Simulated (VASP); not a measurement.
**NaCl: single point with PBEsol**

NaCl:

```
CELL_PARAMETERS angstrom
0.00000 2.30516 2.30516
2.30516 0.00000 2.30516
2.30516 2.30516 0.00000
ATOMIC_POSITIONS crystal
Na 0.00000 0.00000 0.00000
Cl 0.50000 0.50000 0.50000
```

```yaml
Program: VASP 6.6.1
Task: single point
Functional: PBEsol
Potentials_or_basis: VASP PAW PBE potentials, release 64 (Na_pv, Cl)
Cutoff: 500 eV
k_mesh: 12 × 12 × 12
Occupations: gaussian, width 0.02 eV
Spin: no spin polarisation
Dipole_correction: no
Further_INCAR_settings: ALGO = Normal; EDIFF = 1e-06; NBANDS = 14
```

```
Pressure               : 60.8 GPa
Band gap on the k mesh : 6.22 eV (least direct gap 7.70 eV)
```

Levels at points of the mesh, in eV from the valence-band top:
```csv
k point,band 3,band 4,band 5,band 6,band 7,band 8,band 9,band 10,band 11,band 12
"(0.00, 0.00, 0.00)",-20.58,-15.16,0.00,0.00,0.00,8.55,10.79,10.79,10.79,14.08
"(0.50, 0.00, 0.00)",-20.59,-13.31,-4.78,-0.94,-0.94,7.71,11.88,11.88,15.91,18.82
"(0.50, 0.50, 0.00)",-20.67,-13.47,-4.02,-1.49,-1.49,6.22,8.96,16.43,17.19,19.81
```

Run time: 8.1 s on 1 thread of Intel Xeon 8481C (shared host), peak memory 0.14 GiB.

Caveat: the cell stands under pressure; the PAW data sets were made with another functional, which shifts forces and pressure a little. A k mesh can miss the band edges.
